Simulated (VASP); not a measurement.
Wanted: the native input for a VASP 6.6.1 run.

| Quantity | Value |
| --- | --- |
| Task | single point |
| Functional | PBE |
| Potentials or basis | VASP PAW PBE potentials, release 64 (Nb_sv, In_d, Se) |
| Cutoff | 500 eV |
| k mesh | 2 × 2 × 4 |
| Occupations | gaussian, width 0.15 eV |
| Spin | no spin polarisation |
| Dipole correction | no |
| Further INCAR settings | ALGO = Normal; EDIFF = 1e-06; NBANDS = 38 |

The structure of NbIn2Se3 lies in POSCAR:

```
NbIn2Se3
1.0
    3.9347849129     -5.4952253602      0.0000000000
    3.9347849129      5.4952253602      0.0000000000
    0.0000000000      0.0000000000      3.8330550968
Nb In Se
1 2 3
Direct
    0.5000000000      0.5000000000      0.0000000000
    0.2358329338      0.7641670662      0.0000000000
    0.7641670662      0.2358329338      0.0000000000
    0.0000000000      0.0000000000      0.0000000000
    0.5000000000      0.0000000000      0.5000000000
    0.0000000000      0.5000000000      0.5000000000
```

The cell was generated, and may not be a known phase.

The input as run:

INCAR

```
PREC = Accurate
ENCUT = 500
EDIFF = 1E-6
ISMEAR = 0
SIGMA = 0.15
LREAL = F
LASPH = T
NELM = 120
ALGO = Normal
ISIF = 2
LWAVE = F
LCHARG = F
GGA = PE
NBANDS = 38
GGA_COMPAT = F
```

KPOINTS

```
regular mesh
0
Gamma
  2 2 4
```

Potentials or basis: VASP PAW PBE potentials, release 64 (Nb_sv, In_d, Se).

Run with:

```console
$ cat potpaw_PBE.64/Nb_sv/POTCAR potpaw_PBE.64/In_d/POTCAR potpaw_PBE.64/Se/POTCAR > POTCAR
$ mpirun -np 1 vasp_std > vasp.out
```

Results of the run:

```yaml
Pressure: 0.1 GPa
Largest_force: 0.034 eV/Å
Band_gap_on_the_k_mesh: zero (an odd number of electrons rules out a gap without spin polarisation)
```

Caveat: the k points lie up to 0.49 Å⁻¹ apart, too coarse for converged energies and pressures of a metal; spin-orbit coupling is left out, which moves the levels of the heavy elements; an odd number of electrons without spin polarisation forces a metal; a magnetic or distorted state may lie lower.

It took 2.3 min on 1 thread of Intel(R) Xeon(R) Processor (Emerald Rapids) (shared host), peak memory 0.27 GiB.
